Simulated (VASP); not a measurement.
Input of a VASP 6.6.1 run:

Contents of INCAR:

```
SYSTEM = GaAs
ALGO = Normal ; EDIFF = 1E-6
ENCUT = 500 ; GGA = PS
GGA_COMPAT = .FALSE. ; ISIF = 2
ISMEAR = 0 ; LASPH = .TRUE.
LCHARG = .FALSE. ; LREAL = .FALSE.
LWAVE = .FALSE. ; NBANDS = 16
NELM = 120 ; PREC = Accurate
SIGMA = 0.01
```

Contents of KPOINTS:

```
k-points
0
G
  10 10 10
  0 0 0
```

POSCAR

```
GaAs
1.0
    0.0000000000      2.8167036907      2.8719610842
    2.8167036907      0.0000000000      2.8719610842
    2.8167036907      2.8167036907      0.0000000000
Ga As
1 1
Direct
    0.0000000000      0.0000000000      0.0000000000
    0.2500000000      0.2500000000      0.2500000000
```

Potentials or basis: VASP PAW PBE potentials, release 64 (Ga_d, As).

The run is started by

```console
$ cat potpaw_PBE.64/Ga_d/POTCAR potpaw_PBE.64/As/POTCAR > POTCAR
$ mpirun -np 1 vasp_std > vasp.out
```

What does it give for the pressure?

-0.3 GPa.

Predict the band gap on the k mesh.

0.35 eV.

Stress tensor (GPa, compression positive):
```
 0.15  0.00  0.00
 0.00  0.15  0.00
 0.00  0.00 -1.06
```

Caveat: semilocal functionals underestimate gaps, and a narrow one can read as zero; the PAW data sets were made with another functional, which shifts forces and pressure a little.

The PBEsol single point behind this (2 atoms in its input) took 86 s on one MPI rank of Intel Xeon 8259CL. The host was shared, so the time is rough.
